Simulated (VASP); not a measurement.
# GaN (F-43m) in VASP: further runs

The runs below take GaN through single point, relaxation of cell and atoms, with r2SCAN.

Program: VASP 6.6.1. These are calculated values, not measurements. Logs are shortened: lines on timing, memory, paths and dates and some standing lists are left out, and cuts for length are marked.

**1. The cell of the first run**

Symmetry: F-43m, No. 216, cubic system. The conventional cell has a = 4.373 Å, b = 4.373 Å, c = 4.373 Å, α = 90.00°, β = 90.00°, γ = 90.00°. Within 2.5 Å of Ga (site symmetry -43m) lie 4 N at 1.89 Å. Within 2.5 Å of N (site symmetry -43m) lie 4 Ga at 1.89 Å.

**2. Single point, r2SCAN**

Input file POSCAR:

```
GaN
1.0
    3.0918318710      0.0000000000      0.0000000000
    1.5459159355      2.6776049445      0.0000000000
    1.5459159355      0.8925349815      2.5244701515
Ga N
1 1
Direct
    0.0000000000      0.0000000000      0.0000000000
    0.7500000000      0.7500000000      0.7500000000
```

Input file INCAR.step1:

```
SYSTEM = GaN
  PREC = Accurate
  ENCUT = 660
  ISMEAR = 0
  SIGMA = 0.01
  LREAL = .FALSE.
  LASPH = .TRUE.
  NELM = 120
  NBANDS = 16
  GGA = PE
  ALGO = Normal
  EDIFF = 1E-5
  LWAVE = .TRUE.
  LCHARG = .FALSE.
  GGA_COMPAT = .FALSE.
```

Input file INCAR.step2:

```
SYSTEM = GaN
  PREC = Accurate
  ENCUT = 660
  EDIFF = 1E-6
  ISMEAR = 0
  SIGMA = 0.01
  LREAL = .FALSE.
  LASPH = .TRUE.
  NELM = 120
  ALGO = Normal
  ISIF = 2
  LWAVE = .FALSE.
  LCHARG = .FALSE.
  METAGGA = R2SCAN
  LMIXTAU = .TRUE.
  NBANDS = 16
  ISTART = 1
  GGA_COMPAT = .FALSE.
```

Input file KPOINTS:

```
regular mesh
0
G
  7 7 7
  0 0 0
```

Potentials or basis: VASP PAW PBE potentials, release 64 (Ga_d, N).

Command:

```sh
$ cat potpaw_PBE.64/Ga_d/POTCAR potpaw_PBE.64/N/POTCAR > POTCAR
$ cp INCAR.step1 INCAR
$ mpirun -np 1 vasp_std > vasp.out
$ cp INCAR.step2 INCAR
$ mpirun -np 1 vasp_std > vasp.out
```

OUTCAR:

```text
SYSTEM = GaN
   PREC = Accurate
   ENCUT = 660
   EDIFF = 1E-6
   ISMEAR = 0
   LREAL = .FALSE.
   LASPH = .TRUE.
   NELM = 120
   ISIF = 2
   METAGGA = R2SCAN
   ISTART = 1

 ion  position               nearest neighbor table
   1  0.000  0.000  0.000-   2 1.89   2 1.89   2 1.89   2 1.89
   2  0.750  0.750  0.750-   1 1.89   1 1.89   1 1.89   1 1.89

  LATTYP: Found a face centered cubic cell.
 ALAT       =     4.3725105645

  Lattice vectors:

 A1 = (   3.0918318710,   0.0000000000,   0.0000000000)
 A2 = (   1.5459159355,   2.6776049445,   0.0000000000)
 A3 = (   1.5459159355,   0.8925349815,   2.5244701515)

Analysis of symmetry for initial positions (statically):
=====================================================================
 Subroutine PRICEL returns:
 Original cell was already a primitive cell.

 Routine SETGRP: Setting up the symmetry group for a
 face centered cubic supercell.

 Subroutine GETGRP returns: Found 24 space group operations
 (whereof 24 operations were pure point group operations)
 out of a pool of 48 trial point group operations.

The static configuration has the point symmetry T_d .

Analysis of symmetry for dynamics (positions and initial velocities):
=====================================================================
 Subroutine PRICEL returns:
 Original cell was already a primitive cell.

 Routine SETGRP: Setting up the symmetry group for a
 face centered cubic supercell.

 Subroutine GETGRP returns: Found 24 space group operations
 (whereof 24 operations were pure point group operations)
 out of a pool of 48 trial point group operations.

The dynamic configuration has the point symmetry T_d .

 Subroutine INISYM returns: Found 24 space group operations
 (whereof 24 operations are pure point group operations),
 and found     1 'primitive' translations

----------------------------------------------------------------------------------------

                                     Primitive cell

  volume of cell :      20.8993

  direct lattice vectors                    reciprocal lattice vectors
     3.091831871  0.000000000  0.000000000     0.323432852 -0.186734044 -0.132040909
     1.545915936  2.677604945  0.000000000     0.000000000  0.373468088 -0.132040909
     1.545915936  0.892534981  2.524470152     0.000000000  0.000000000  0.396122727

  length of vectors
     3.091831871  3.091831871  3.091831871     0.396122727  0.396122727  0.396122727

  position of ions in fractional coordinates (direct lattice)
     0.000000000  0.000000000  0.000000000
     0.750000000  0.750000000  0.750000000

  ion indices of the primitive-cell ions
   primitive index   ion index
                 1           1
                 2           2

----------------------------------------------------------------------------------------

 KPOINTS: regular mesh

Automatic generation of k-mesh.
 Grid dimensions read from file:
 generate k-points for:    7    7    7

 Generating k-lattice:

  Cartesian coordinates                     Fractional coordinates (reciprocal lattice)
     0.046204693 -0.026676292 -0.018862987     0.142857143  0.000000000  0.000000000
     0.000000000  0.053352584 -0.018862987     0.000000000  0.142857143 -0.000000000
     0.000000000  0.000000000  0.056588961     0.000000000  0.000000000  0.142857143

  Length of vectors
     0.056588961  0.056588961  0.056588961

  Shift w.r.t. Gamma in fractional coordinates (k-lattice)
     0.000000000  0.000000000  0.000000000

 Subroutine IBZKPT returns following result:
 ===========================================

 Found     20 irreducible k-points:

 Following reciprocal coordinates:
            Coordinates               Weight
  0.000000  0.000000  0.000000      1.000000
  0.142857 -0.000000 -0.000000      8.000000
  0.285714  0.000000 -0.000000      8.000000
  0.428571 -0.000000 -0.000000      8.000000
  0.142857  0.142857 -0.000000      6.000000
  0.285714  0.142857  0.000000     24.000000
[... 12 lines left out ...]
 -0.428571  0.428571  0.142857     24.000000
 -0.285714  0.428571  0.142857     24.000000
   k-points           NKPTS =     20   k-points in BZ     NKDIM =     20   number of bands    NBANDS=     16
   number of dos      NEDOS =    301   number of ions     NIONS =      2
   total plane-waves  NPLWV =  21952
   dimension x,y,z NGX =    28 NGY =   28 NGZ =   28
   dimension x,y,z NGXF=    56 NGYF=   56 NGZF=   56
   ions per type =               1   1
   NGX,Y,Z   is equivalent  to a cutoff of  15.06, 15.06, 15.06 a.u.
   NGXF,Y,Z  is equivalent  to a cutoff of  30.11, 30.11, 30.11 a.u.
 SYSTEM =  GaN
   PREC   = accura    normal or accurate (medium, high low for compatibility)
   ISTART =      1    job   : 0-new  1-cont  2-samecut
   ICHARG =      0    charge: 1-file 2-atom 10-const
   ISPIN  =      1    spin polarized calculation?
   LNONCOLLINEAR =      F non collinear calculations
   LSORBIT =      F    spin-orbit coupling
   LASPH  =      T    aspherical Exc in radial PAW
   ENCUT  =  660.0 eV  48.51 Ry    6.96 a.u.   6.48  6.48  6.48*2*pi/ulx,y,z
   NELM   =    120;   NELMIN=  2; NELMDL=  0     # of ELM steps
   EDIFF  = 0.1E-05   stopping-criterion for ELM
   LREAL  =      F    real-space projection
   EDIFFG = 0.1E-04   stopping-criterion for IOM
   NSW    =      0    number of steps for IOM
   IBRION =     -1    ionic relax: 0-MD 1-quasi-New 2-CG
   NFREE  =      0    steps in history (QN), initial steepest desc. (CG)
   ISIF   =      2    stress and relaxation
   ISYM   =      2    0-nonsym 1-usesym 2-fastsym
   POTIM  = 0.5000    time-step for ionic-motion
   TEBEG  =    0.0;   TEEND  =   0.0 temperature during run
   PSTRESS=    0.0 pullay stress
   NELECT =      18.0000    total number of electrons
   NUPDOWN=      -1.0000    fix difference up-down
   EMIN   =  10.00;   EMAX   =-10.00  energy-range for DOS
   EFERMI =   0.00;   METHOD = LEGACY
   ISMEAR =     0;   SIGMA  =   0.01  broadening in eV -4-tet -1-fermi 0-gaus
   EFERMI_NEDOS =   21; number of points for ismear=-14 and -15
   IALGO  =     38    algorithm
   IMIX   =      4    mixing-type and parameters
     AMIX     =   0.40;   BMIX     =  1.00
     AMIX_MAG =   1.60;   BMIX_MAG =  1.00
  volume/ion in A,a.u.               =      10.45        70.52
  Fermi-wavevector in a.u.,A,eV,Ry     =   1.557596  2.943429 33.009162  2.426105
  Thomas-Fermi vector in A             =   2.661223
   LORBIT       =      0    0 simple, 1 ext, 2 COOP (PROOUT), +10 PAW based schemes
   METAGGA = R2SCAN    functional components
   LHFCALC =     F    Hartree Fock is set to
   AEXX    =    0.0000 exact exchange contribution
   IVDW    =     0    specifies the selected vdW correction
   LEPSILON=     F    determine dielectric tensor
   LRPA    =     F    only Hartree local field effects (RPA)
 non-spin polarized calculation
 Gauss-broadening in eV      SIGMA  =   0.01
  energy-cutoff  :      660.00
  volume of cell :       20.90
 maximum number of plane-waves:       821
 NGX is ok and might be reduce to    28

 number of electron      17.9999998 magnetization

 Free energy of the ion-electron system (eV)
  ---------------------------------------------------
  ext. energy  EPLUGINS =         0.00000000
  ---------------------------------------------------
  free energy    TOTEN  =       -21.77305985 eV

  energy without entropy =      -21.77305985  energy(sigma->0) =      -21.77305985

 E-fermi :   6.1191     XC(G=0): -13.1793

 val. band max:        6.0568456477   @ k =   0.0000   0.0000   0.0000
 cond. band min:       8.7810354139   @ k =   0.0000   0.0000   0.0000
 fundamental gap:      2.7241897662
 Fermi energy:         6.1190593040

 k-point     1 :       0.0000    0.0000    0.0000
  band No.  band energies     occupation
      1     -11.5050      2.00000
      2      -7.8844      2.00000
      3      -7.8843      2.00000
      4      -7.8843      2.00000
      5      -7.4231      2.00000
      6      -7.4231      2.00000
[... 8 lines left out ...]
     15      26.5188      0.00000
     16      26.5188      0.00000

 k-point     2 :       0.1429   -0.0000   -0.0000
  band No.  band energies     occupation
      1     -11.2475      2.00000
      2      -7.8490      2.00000
      3      -7.8490      2.00000
      4      -7.8037      2.00000
      5      -7.4256      2.00000
      6      -7.4256      2.00000
[... 8 lines left out ...]
     15      24.5106      0.00000
     16      24.6892      0.00000

 k-point     3 :       0.2857    0.0000   -0.0000
  band No.  band energies     occupation
      1     -10.6819      2.00000
      2      -7.7871      2.00000
      3      -7.7871      2.00000
      4      -7.4108      2.00000
      5      -7.4108      2.00000
      6      -7.3885      2.00000
[... 8 lines left out ...]
     15      24.7014      0.00000
     16      24.7015      0.00000

 k-point     4 :       0.4286   -0.0000   -0.0000
  band No.  band energies     occupation
      1     -10.2954      2.00000
      2      -7.7609      2.00000
      3      -7.7609      2.00000
      4      -7.3725      2.00000
      5      -7.3725      2.00000
      6      -6.5007      2.00000
[... 8 lines left out ...]
     15      27.1853      0.00000
     16      27.1854      0.00000
[... 248 lines left out ...]
 k-point    18 :      -0.4286    0.2857    0.1429
  band No.  band energies     occupation
      1     -10.0957      2.00000
      2      -7.7209      2.00000
      3      -7.6464      2.00000
      4      -7.4797      2.00000
      5      -7.3852      2.00000
      6      -6.0506      2.00000
[... 8 lines left out ...]
     15      26.9934      0.00000
     16      30.1763      0.00000

 k-point    19 :      -0.4286    0.4286    0.1429
  band No.  band energies     occupation
      1     -10.0033      2.00000
      2      -7.7052      2.00000
      3      -7.5984      2.00000
      4      -7.4748      2.00000
      5      -7.3599      2.00000
      6      -5.8835      2.00000
[... 8 lines left out ...]
     15      29.2992      0.00000
     16      31.6980      0.00000

 k-point    20 :      -0.2857    0.4286    0.1429
  band No.  band energies     occupation
      1      -9.9860      2.00000
      2      -7.6995      2.00000
      3      -7.6099      2.00000
      4      -7.4515      2.00000
      5      -7.4024      2.00000
      6      -5.6050      2.00000
[... 8 lines left out ...]
     15      27.1953      0.00000
     16      32.3450      0.00000

------------------------ aborting loop because EDIFF is reached ----------------------------------------

  FORCE on cell =-STRESS in cart. coord.  units (eV):
  Direction    XX          YY          ZZ          XY          YZ          ZX
  --------------------------------------------------------------------------------------
  -------------------------------------------------------------------------------------
  Total        2.8055765      2.8055765      2.8055765     -0.0000000     -0.0000000      0.0000000
  in kB      215.0800292    215.0800292    215.0800292     -0.0000000     -0.0000000      0.0000000
  external PRESSURE =     215.0800292 kB  Pullay stress =       0.0000000 kB

 VOLUME and BASIS-vectors are now :
 -----------------------------------------------------------------------------
  energy-cutoff  :      660.00
  volume of cell :       20.90
      direct lattice vectors                 reciprocal lattice vectors
     3.091831871  0.000000000  0.000000000     0.323432852 -0.186734044 -0.132040909
     1.545915936  2.677604945  0.000000000     0.000000000  0.373468088 -0.132040909
     1.545915936  0.892534981  2.524470152     0.000000000  0.000000000  0.396122727

 POSITION                                       TOTAL-FORCE (eV/Angst)
 -----------------------------------------------------------------------------------
      0.00000      0.00000      0.00000        -0.000000      0.000000     -0.000000
      4.63775      2.67760      1.89335         0.000000     -0.000000      0.000000
 -----------------------------------------------------------------------------------
    total drift:                                0.000003      0.000002      0.000000

  FREE ENERGIE OF THE ION-ELECTRON SYSTEM (eV)
  ---------------------------------------------------
  free  energy   TOTEN  =       -21.7730598524 eV

  energy  without entropy=      -21.7730598524  energy(sigma->0) =      -21.77305985
```

Run time: 77 s. Hardware: 1 thread of Intel Xeon (Emerald Rapids), shared host; peak memory 0.17 GiB.

What came out:

* Free energy: -21.7731 eV
* Pressure: 21.5 GPa
* Band gap on the k mesh: 2.72 eV

Levels at points of the mesh, in eV from the valence-band top:
```csv
k point,band 6,band 7,band 8,band 9,band 10,band 11,band 12,band 13
"(0.00, 0.00, 0.00)",-13.48,0.00,0.00,0.00,2.72,11.60,11.60,11.60
```

Caveat: the cell stands under pressure; the PAW data sets were made with another functional, which shifts forces and pressure a little.

**3. Relaxation of cell and atoms, r2SCAN, target pressure 20 GPa, at which the enthalpy is minimised**

This run uses another cell than the first one, of 11.44 Å³/atom.

Input file POSCAR:

```
GaN
1.0
    3.1869310000      0.0000000000      0.0000000000
    1.5934655000      2.7599632061      0.0000000000
    1.5934655000      0.9199877354      2.6021182652
Ga N
1 1
Direct
    0.0000000000      0.0000000000      0.0000000000
    0.7500000000      0.7500000000      0.7500000000
```

Input file INCAR.step1:

```
PREC = Accurate
ENCUT = 660
ISMEAR = 0
SIGMA = 0.01
LREAL = F
LASPH = T
NELM = 120
GGA = PE
ALGO = Normal
EDIFF = 1E-5
LWAVE = T
LCHARG = F
GGA_COMPAT = F
IBRION = 2
ISIF = 3
EDIFFG = -0.005
NELMIN = 4
NSW = 100
```

Input file INCAR.step2:

```
PREC = Accurate
ENCUT = 660
EDIFF = 1E-7
ISMEAR = 0
SIGMA = 0.01
LREAL = F
LASPH = T
NELM = 120
ALGO = Normal
ISIF = 3
LWAVE = F
LCHARG = F
METAGGA = R2SCAN
LMIXTAU = T
IBRION = 2
NSW = 80
EDIFFG = -0.01
PSTRESS = 200.0
ISTART = 1
GGA_COMPAT = F
NELMIN = 4
```

Input file KPOINTS:

```
regular mesh
0
Gamma
  7 7 7
```

Potentials or basis: VASP PAW PBE potentials, release 64 (Ga_d, N).

Command:

```sh
$ cat potpaw_PBE.64/Ga_d/POTCAR potpaw_PBE.64/N/POTCAR > POTCAR
$ cp INCAR.step1 INCAR
$ mpirun -np 1 vasp_std > vasp.out
$ cp INCAR.step2 INCAR
$ mpirun -np 1 vasp_std > vasp.out
```

Run time: 7 min. Hardware: 1 thread of Intel Xeon 8481C, shared host; peak memory 0.18 GiB.

It converged, with:

```
Free energy                                                : -21.7897 eV
Relaxed volume                                             : 10.51 Å³/atom
Relaxed cell                                               : a = 3.097 Å, b = 3.097 Å, c = 3.097 Å, α = 60.00°, β = 60.00°, γ = 60.00°
Space group after relaxing (to 0.1 Å)                      : F-43m (No. 216)
Energy change on relaxing (the run minimises the enthalpy) : +53.6 meV/atom
Ionic steps                                                : 4
Pressure after relaxing                                    : 19.9 GPa
Band gap on the k mesh                                     : 2.69 eV
```

The path:
```tsv
step	energy change (eV)	largest force (eV/Å)	pressure (GPa)	volume (Å³)
1	0.0000	0.0000	-0.05	22.89
2	0.7549	0.0000	65.97	18.46
3	0.0999	0.0000	19.08	21.07
4	0.1073	0.0000	19.87	21.01
```

Final structure:
```
Ga N
1.0
     3.09743    0.00000    0.00000
     1.54871    2.68245    0.00000
     1.54871    0.89415    2.52904
Ga N
1 1
Direct
  0.00000 0.00000 0.00000
  0.75000 0.75000 0.75000
```

Levels at points of the mesh, in eV from the valence-band top:
```
           k point  band 6  band 7  band 8  band 9  band 10  band 11  band 12  band 13
(0.00, 0.00, 0.00)  -13.48    0.00    0.00    0.00     2.69    11.57    11.57    11.57
```

Caveat: the cell is relaxed towards a set pressure, so the run minimises the enthalpy, not the energy; the PAW data sets were made with another functional, which shifts forces and pressure a little.

[end of part 1 of 2]
